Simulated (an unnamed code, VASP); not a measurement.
**GeF5: VASP beside the unnamed code**

```
Ge F
1.0
     1.66026   -5.58821    0.00000
     1.66026    5.58821    0.00000
     0.00000    0.00000    3.88916
Ge F
1 5
Direct
  0.00000 0.00000 0.00000
  0.39170 0.60830 0.00000
  0.60830 0.39170 0.00000
  0.50000 0.50000 0.50000
  0.88603 0.11397 0.50000
  0.11397 0.88603 0.50000
```

Change from the starting cell: species swapped into the HfPd5 type (Cmmm, No. 65).

Alike in both runs: functional PBE; k mesh 6 × 6 × 6; occupations gaussian, width 0.1 eV; no spin polarisation.

The unnamed code relaxed the structure, and its values are those at the end. VASP's run is a single point on that final structure, the one shown.

|  | VASP | unnamed code |
| --- | --- | --- |
| version | VASP 6.6.1 | unnamed code |
| potentials or method | VASP PAW PBE potentials, release 64 (Ge_d, F) | scalar-relativistic, plane waves, PAW |
| plane-wave cutoff (eV) | 520 | 420 |
| valence electrons in the cell | 49 | 49 |

|  | VASP | unnamed code | unnamed code less VASP |
| --- | --- | --- | --- |
| gap on the k mesh at the Fermi level (eV) | none | none | - |
| pressure (GPa) | 0.0 | 0.0 | +0.01 |
| rms of the force components (eV/Å) | 0.020 | 0.002 | -0.0176 |

A gap of «none» marks a metal or a gap that the smearing closes.

Run times:

- unnamed code: 271 s of wall time on 1 thread of an Intel Xeon at 2.5 GHz (Skylake/Cascade Lake), started by `dft run input.yaml --threads 1 --pin off --max-ram 2560MiB --backend cpu --events-out ev --progress --plain --runs-dir out`.

Each run was timed once on a host shared with other jobs, which can slow it. The unnamed code's time covers its whole relaxation, of 15 steps. The unnamed code was a development build. These times show the scale of the cost.
